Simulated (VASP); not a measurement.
# Re in VASP: a series of runs

Re is run at these levels: PBE; tasks: single point.

Program: VASP 6.6.1. These are calculated values, not measurements. Logs are shortened: lines on timing, memory, paths and dates and some standing lists are left out, and cuts for length are marked.

### 1 The cell of the first run

The structure is trigonal, space group R-3m (No. 166). The conventional cell has a = 4.472 Å, b = 4.472 Å, c = 2.626 Å, α = 90.00°, β = 90.00°, γ = 120.00°. Within 3.5 Å of Re (site symmetry -3m) lie 14 Re at 2.63 to 3.12 Å.

### 2 Single point, PBE

File INCAR:

```
PREC = Accurate ; ENCUT = 520
EDIFF = 1E-6 ; ISMEAR = 0
SIGMA = 0.1 ; LREAL = F
LASPH = T ; NELM = 60
ALGO = Normal ; ISIF = 2
LWAVE = F ; LCHARG = F
GGA = PE ; NBANDS = 18
```

File KPOINTS:

```
regular mesh
0
Gamma
  6 6 4
```

File POSCAR:

```
Re
1.0
    4.4723138717      0.0000000000      0.0000000000
   -2.2361569359      3.8731374266      0.0000000000
    0.0000000000      0.0000000000      2.6263672251
Re
3
Direct
    0.3333322690      0.0000000000      0.3333333333
    0.0000000000      0.3333322690      0.6666666667
    0.6666677310      0.6666677310      0.0000000000
```

Potentials or basis: VASP PAW PBE potentials, release 64 (Re).

On the command line:

```bash
$ cat potpaw_PBE.64/Re/POTCAR > POTCAR
$ mpirun -np 1 vasp_std > vasp.out
```

OUTCAR:

```text
PREC = Accurate
   ENCUT = 520
   EDIFF = 1E-6
   ISMEAR = 0
   LREAL = F
   LASPH = T
   NELM = 60
   ISIF = 2
   GGA = PE

 ion  position               nearest neighbor table
   1  0.333  0.000  0.333-   3 2.73   2 2.73   3 2.73   3 2.73   2 2.73   2 2.73   2 3.12   3 3.12
                             2 3.12   2 3.12   3 3.12   3 3.12
   2  0.000  0.333  0.667-   3 2.73   1 2.73   3 2.73   3 2.73   1 2.73   1 2.73   1 3.12   3 3.12
                             1 3.12   1 3.12   3 3.12   3 3.12
   3  0.667  0.667  0.000-   1 2.73   2 2.73   2 2.73   1 2.73   1 2.73   2 2.73   1 3.12   2 3.12
                             2 3.12   1 3.12   1 3.12   2 3.12

  LATTYP: Found a hexagonal cell.
 ALAT       =     4.4723138717
 C/A-ratio  =     0.5872502021

  Lattice vectors:

 A1 = (   4.4723138717,   0.0000000000,   0.0000000000)
 A2 = (  -2.2361569359,   3.8731374266,   0.0000000000)
 A3 = (   0.0000000000,   0.0000000000,   2.6263672251)

Analysis of symmetry for initial positions (statically):
=====================================================================
 Subroutine PRICEL returns following result:

  LATTYP: Found a trigonal (rhomboedric) cell.
 ALAT       =     2.7264587475
 COS(alpha) =    -0.3453414797

  Lattice vectors:

 A1 = (  -2.2361569358,  -1.2910293196,  -0.8754557419)
 A2 = (  -0.0000000000,   2.5820833731,  -0.8754557416)
 A3 = (   2.2361569359,  -1.2910540535,  -0.8754557416)

   3 primitive cells build up your supercell.

 Routine SETGRP: Setting up the symmetry group for a
 hexagonal supercell.

 Subroutine GETGRP returns: Found 12 space group operations
 (whereof  2 operations were pure point group operations)
 out of a pool of 24 trial point group operations.

The static configuration has the point symmetry C_2 .
 The point group associated with its full space group is D_3d.

Analysis of symmetry for dynamics (positions and initial velocities):
=====================================================================
 Subroutine PRICEL returns following result:

  LATTYP: Found a trigonal (rhomboedric) cell.
 ALAT       =     2.7264587475
 COS(alpha) =    -0.3453414797

  Lattice vectors:

 A1 = (  -2.2361569358,  -1.2910293196,  -0.8754557419)
 A2 = (  -0.0000000000,   2.5820833731,  -0.8754557416)
 A3 = (   2.2361569359,  -1.2910540535,  -0.8754557416)

   3 primitive cells build up your supercell.

 Routine SETGRP: Setting up the symmetry group for a
 hexagonal supercell.

 Subroutine GETGRP returns: Found 12 space group operations
 (whereof  2 operations were pure point group operations)
 out of a pool of 24 trial point group operations.

The dynamic configuration has the point symmetry C_2 .
 The point group associated with its full space group is D_3d.

 Subroutine INISYM returns: Found 12 space group operations
 (whereof  2 operations are pure point group operations),
 and found     3 'primitive' translations

----------------------------------------------------------------------------------------

                                     Primitive cell

  volume of cell :      15.1645

  direct lattice vectors                    reciprocal lattice vectors
    -2.236156936 -1.291029320 -0.875455742    -0.223598616 -0.129094721 -0.380754066
    -0.000000000  2.582083373 -0.875455742     0.000001428  0.258189443 -0.380754066
     2.236156936 -1.291054053 -0.875455742     0.223597188 -0.129094721 -0.380754066

  length of vectors
     2.726458747  2.726458747  2.726470459     0.460038528  0.460038528  0.460037834

  position of ions in fractional coordinates (direct lattice)
     0.333333333  0.666668795  0.999997871

  ion indices of the primitive-cell ions
   primitive index   ion index
                 1           1

----------------------------------------------------------------------------------------

 KPOINTS: regular mesh

Automatic generation of k-mesh.
 Grid dimensions read from file:
 generate k-points for:    6    6    4

 Generating k-lattice:

  Cartesian coordinates                     Fractional coordinates (reciprocal lattice)
     0.037266317  0.021515718  0.000000000     0.166666667  0.000000000  0.000000000
     0.000000000  0.043031436  0.000000000     0.000000000  0.166666667  0.000000000
     0.000000000  0.000000000  0.095188517     0.000000000  0.000000000  0.250000000

  Length of vectors
     0.043031436  0.043031436  0.095188517

  Shift w.r.t. Gamma in fractional coordinates (k-lattice)
     0.000000000  0.000000000  0.000000000

 Subroutine IBZKPT returns following result:
 ===========================================

 Found     24 irreducible k-points:

 Following reciprocal coordinates:
            Coordinates               Weight
  0.000000  0.000000  0.000000      1.000000
  0.166667  0.000000  0.000000      6.000000
  0.333333  0.000000  0.000000      6.000000
  0.500000  0.000000  0.000000      3.000000
  0.166667  0.166667  0.000000      6.000000
  0.333333  0.166667  0.000000     12.000000
[... 16 lines left out ...]
  0.333333  0.166667  0.500000     12.000000
  0.333333  0.333333  0.500000      2.000000
   k-points           NKPTS =     24   k-points in BZ     NKDIM =     24   number of bands    NBANDS=     18
   number of dos      NEDOS =    301   number of ions     NIONS =      3
   total plane-waves  NPLWV =  25920
   dimension x,y,z NGX =    36 NGY =   36 NGZ =   20
   dimension x,y,z NGXF=    72 NGYF=   72 NGZF=   40
   ions per type =               3
   NGX,Y,Z   is equivalent  to a cutoff of  13.38, 13.38, 12.66 a.u.
   NGXF,Y,Z  is equivalent  to a cutoff of  26.76, 26.76, 25.32 a.u.
 SYSTEM =  unknown system
   PREC   = accura    normal or accurate (medium, high low for compatibility)
   ISTART =      0    job   : 0-new  1-cont  2-samecut
   ICHARG =      2    charge: 1-file 2-atom 10-const
   ISPIN  =      1    spin polarized calculation?
   LNONCOLLINEAR =      F non collinear calculations
   LSORBIT =      F    spin-orbit coupling
   LASPH  =      T    aspherical Exc in radial PAW
   ENCUT  =  520.0 eV  38.22 Ry    6.18 a.u.   8.32  8.32  4.88*2*pi/ulx,y,z
   NELM   =     60;   NELMIN=  2; NELMDL= -5     # of ELM steps
   EDIFF  = 0.1E-05   stopping-criterion for ELM
   LREAL  =      F    real-space projection
   EDIFFG = 0.1E-04   stopping-criterion for IOM
   NSW    =      0    number of steps for IOM
   IBRION =     -1    ionic relax: 0-MD 1-quasi-New 2-CG
   NFREE  =      0    steps in history (QN), initial steepest desc. (CG)
   ISIF   =      2    stress and relaxation
   ISYM   =      2    0-nonsym 1-usesym 2-fastsym
   POTIM  = 0.5000    time-step for ionic-motion
   TEBEG  =    0.0;   TEEND  =   0.0 temperature during run
   PSTRESS=    0.0 pullay stress
   NELECT =      21.0000    total number of electrons
   NUPDOWN=      -1.0000    fix difference up-down
   EMIN   =  10.00;   EMAX   =-10.00  energy-range for DOS
   EFERMI =   0.00;   METHOD = LEGACY
   ISMEAR =     0;   SIGMA  =   0.10  broadening in eV -4-tet -1-fermi 0-gaus
   EFERMI_NEDOS =   21; number of points for ismear=-14 and -15
   IALGO  =     38    algorithm
   IMIX   =      4    mixing-type and parameters
     AMIX     =   0.40;   BMIX     =  1.00
     AMIX_MAG =   1.60;   BMIX_MAG =  1.00
  volume/ion in A,a.u.               =      15.16       102.34
  Fermi-wavevector in a.u.,A,eV,Ry     =   1.265215  2.390910 21.779790  1.600769
  Thomas-Fermi vector in A             =   2.398480
   LORBIT       =      0    0 simple, 1 ext, 2 COOP (PROOUT), +10 PAW based schemes
   GGA     = PE    functional components
   LHFCALC =     F    Hartree Fock is set to
   AEXX    =    0.0000 exact exchange contribution
   IVDW    =     0    specifies the selected vdW correction
   LEPSILON=     F    determine dielectric tensor
   LRPA    =     F    only Hartree local field effects (RPA)
 non-spin polarized calculation
 Gauss-broadening in eV      SIGMA  =   0.10
  energy-cutoff  :      520.00
  volume of cell :       45.49
 maximum number of plane-waves:      1251
 NGX is ok and might be reduce to    36

 number of electron      21.0000001 magnetization

 Free energy of the ion-electron system (eV)
  ---------------------------------------------------
  ext. energy  EPLUGINS =         0.00000000
  ---------------------------------------------------
  free energy    TOTEN  =       -36.27968282 eV

  energy without entropy =      -36.26463179  energy(sigma->0) =      -36.27215731

 E-fermi :   8.4363     XC(G=0): -13.5616

 val. band max:        8.4354026930   @ k =   0.3333   0.1667   0.5000
 cond. band min:       8.4608314258   @ k =   0.3333   0.0000   0.2500
 fundamental gap:      0.0254287327
 Fermi energy:         8.4363160858

 k-point     1 :       0.0000    0.0000    0.0000
  band No.  band energies     occupation
      1      -2.1257      2.00000
      2       2.8563      2.00000
      3       2.8563      2.00000
      4       4.5544      2.00000
      5       4.5544      2.00000
      6       4.5544      2.00000
[... 10 lines left out ...]
     17      15.3856      0.00000
     18      15.3857      0.00000

 k-point     2 :       0.1667    0.0000    0.0000
  band No.  band energies     occupation
      1      -1.7038      2.00000
      2       2.4362      2.00000
      3       2.6656      2.00000
      4       3.8742      2.00000
      5       4.0109      2.00000
      6       5.0331      2.00000
[... 10 lines left out ...]
     17      15.0272      0.00000
     18      15.5115      0.00000

 k-point     3 :       0.3333    0.0000    0.0000
  band No.  band energies     occupation
      1      -0.5600      2.00000
      2       1.5242      2.00000
      3       2.1259      2.00000
      4       3.6427      2.00000
      5       4.0200      2.00000
      6       4.7170      2.00000
[... 10 lines left out ...]
     17      12.2070      0.00000
     18      13.3514      0.00000

 k-point     4 :       0.5000    0.0000    0.0000
  band No.  band energies     occupation
      1       0.9310      2.00000
      2       0.9311      2.00000
      3       1.1209      2.00000
      4       3.5638      2.00000
      5       4.5043      2.00000
      6       4.5044      2.00000
[... 10 lines left out ...]
     17      10.1149      0.00000
     18      12.5251      0.00000

 k-point     5 :       0.1667    0.1667    0.0000
  band No.  band energies     occupation
      1      -0.9307      2.00000
      2       1.9883      2.00000
      3       1.9884      2.00000
      4       3.8049      2.00000
      5       3.8050      2.00000
      6       4.9471      2.00000
[... 10 lines left out ...]
     17      13.3583      0.00000
     18      13.3583      0.00000

 k-point     6 :       0.3333    0.1667    0.0000
  band No.  band energies     occupation
      1       0.3020      2.00000
      2       1.2471      2.00000
      3       1.3873      2.00000
      4       3.6929      2.00000
      5       4.0278      2.00000
      6       4.4684      2.00000
[... 307 lines left out ...]
 k-point    21 :       0.5000    0.0000    0.5000
  band No.  band energies     occupation
      1       1.1669      2.00000
      2       3.2524      2.00000
      3       3.2525      2.00000
      4       3.3143      2.00000
      5       3.3143      2.00000
      6       3.6893      2.00000
[... 10 lines left out ...]
     17      15.1849      0.00000
     18      15.1849      0.00000

 k-point    22 :       0.1667    0.1667    0.5000
  band No.  band energies     occupation
      1       2.0727      2.00000
      2       2.0727      2.00000
      3       2.1672      2.00000
      4       2.5212      2.00000
      5       3.9181      2.00000
      6       3.9181      2.00000
[... 10 lines left out ...]
     17      14.0361      0.00000
     18      15.7984      0.00000

 k-point    23 :       0.3333    0.1667    0.5000
  band No.  band energies     occupation
      1       1.5076      2.00000
      2       2.3621      2.00000
      3       2.5422      2.00000
      4       3.6580      2.00000
      5       3.9909      2.00000
      6       4.3425      2.00000
[... 10 lines left out ...]
     17      14.3758      0.00000
     18      15.0022      0.00000

 k-point    24 :       0.3333    0.3333    0.5000
  band No.  band energies     occupation
      1       2.0568      2.00000
      2       2.0568      2.00000
      3       2.0569      2.00000
      4       4.8735      2.00000
      5       4.8736      2.00000
      6       4.8736      2.00000
[... 10 lines left out ...]
     17      13.2320      0.00000
     18      13.2320      0.00000

------------------------ aborting loop because EDIFF is reached ----------------------------------------

  FORCE on cell =-STRESS in cart. coord.  units (eV):
  Direction    XX          YY          ZZ          XY          YZ          ZX
  --------------------------------------------------------------------------------------
  -------------------------------------------------------------------------------------
  Total       -0.0965514     -0.0965514     -0.2904554      0.0000000     -0.0000000      0.0000000
  in kB       -3.4003084     -3.4003084    -10.2291454      0.0000000     -0.0000000      0.0000000
  external PRESSURE =      -5.6765874 kB  Pullay stress =       0.0000000 kB

 VOLUME and BASIS-vectors are now :
 -----------------------------------------------------------------------------
  energy-cutoff  :      520.00
  volume of cell :       45.49
      direct lattice vectors                 reciprocal lattice vectors
     4.472313872  0.000000000  0.000000000     0.223597902  0.129094309  0.000000000
    -2.236156936  3.873137427  0.000000000     0.000000000  0.258188618  0.000000000
     0.000000000  0.000000000  2.626367225     0.000000000  0.000000000  0.380754066

 POSITION                                       TOTAL-FORCE (eV/Angst)
 -----------------------------------------------------------------------------------
      1.49077      0.00000      0.87546        -0.000000     -0.000000     -0.000000
     -0.74538      1.29104      1.75091         0.000000      0.000000      0.000000
      1.49077      2.58210      0.00000        -0.000000      0.000000      0.000000
 -----------------------------------------------------------------------------------
    total drift:                                0.000245      0.000437      0.000073

  FREE ENERGIE OF THE ION-ELECTRON SYSTEM (eV)
  ---------------------------------------------------
  free  energy   TOTEN  =       -36.2796828247 eV

  energy  without entropy=      -36.2646317927  energy(sigma->0) =      -36.27215731
```

Wall time 10 s (1 thread of AMD EPYC 9R45 (Zen 5), shared host); peak memory 0.14 GiB.

What came out:

```yaml
Free_energy: -36.2797 eV
Pressure: -0.6 GPa
Band_gap_on_the_k_mesh: zero (an odd number of electrons rules out a gap without spin polarisation)
```

Stress tensor (GPa, compression positive):
```
-0.34  0.00  0.00
 0.00 -0.34  0.00
 0.00  0.00 -1.02
```

Levels at points of the mesh, in eV from the Fermi level:
| k point | band 8 | band 9 | band 10 | band 11 | band 12 | band 13 |
| --- | --- | --- | --- | --- | --- | --- |
| (0.00, 0.00, 0.00) | -3.04 | -2.45 | -2.45 | 0.79 | 0.79 | 1.51 |
| (0.50, 0.00, 0.00) | -3.87 | -0.32 | 0.21 | 0.21 | 0.83 | 1.16 |
| (0.00, 0.00, 0.50) | -4.60 | 0.96 | 0.96 | 0.96 | 0.96 | 3.08 |
| (0.50, 0.00, 0.50) | -3.08 | 0.12 | 0.13 | 0.18 | 0.42 | 1.23 |

Caveat: the k points lie up to 0.60 Å⁻¹ apart, too coarse for converged energies and pressures of a metal; spin-orbit coupling is left out, which moves the levels of the heavy elements.

### 3 Single point, PBE

File INCAR:

```
  ALGO = Normal
  EDIFF = 1E-6
  ENCUT = 520
  GGA = PE
  ISIF = 2
  ISMEAR = 0
  LASPH = True
  LCHARG = True
  LELF = True
  LREAL = False
  LVHAR = True
  LWAVE = False
  NBANDS = 10
  NELM = 80
  PREC = Accurate
  SIGMA = 0.1
```

File KPOINTS:

```
k-points
0
Gamma
  24 24 24
```

File POSCAR:

```
Re
1.0
   -1.5565966745      1.5565966745      1.5565966745
    1.5565966745     -1.5565966745      1.5565966745
    1.5565966745      1.5565966745     -1.5565966745
Re
1
Direct
    0.0000000000      0.0000000000      0.0000000000
```

Potentials or basis: VASP PAW PBE potentials, release 64 (Re).

On the command line:

```bash
$ cat potpaw_PBE.64/Re/POTCAR > POTCAR
$ mpirun -np 1 vasp_std > vasp.out
```

It took 23 s on 1 thread of AMD EPYC 9R45 (Zen 5), shared host; peak memory 0.15 GiB.

The run converged. Its results:

| Item | Value |
| --- | --- |
| Free energy | -12.1139 eV |
| Pressure | -0.5 GPa |
| Band gap on the k mesh | zero (an odd number of electrons rules out a gap without spin polarisation) |

Levels at points of the mesh, in eV from the Fermi level:
```tsv
k point	band 1	band 2	band 3	band 4	band 5	band 6	band 7
(0.00, 0.00, 0.00)	-10.61	-2.66	-2.66	-2.66	0.72	0.72	15.49
(0.50, 0.00, 0.00)	-7.35	-4.85	-0.08	0.60	1.47	4.31	9.69
(0.50, 0.50, 0.50)	-6.93	-6.93	3.41	3.41	3.41	7.81	7.81
```

Caveat: spin-orbit coupling is left out, which moves the levels of the heavy elements.

The gap in the log of VASP goes by the Fermi energy; the results here count the filled bands.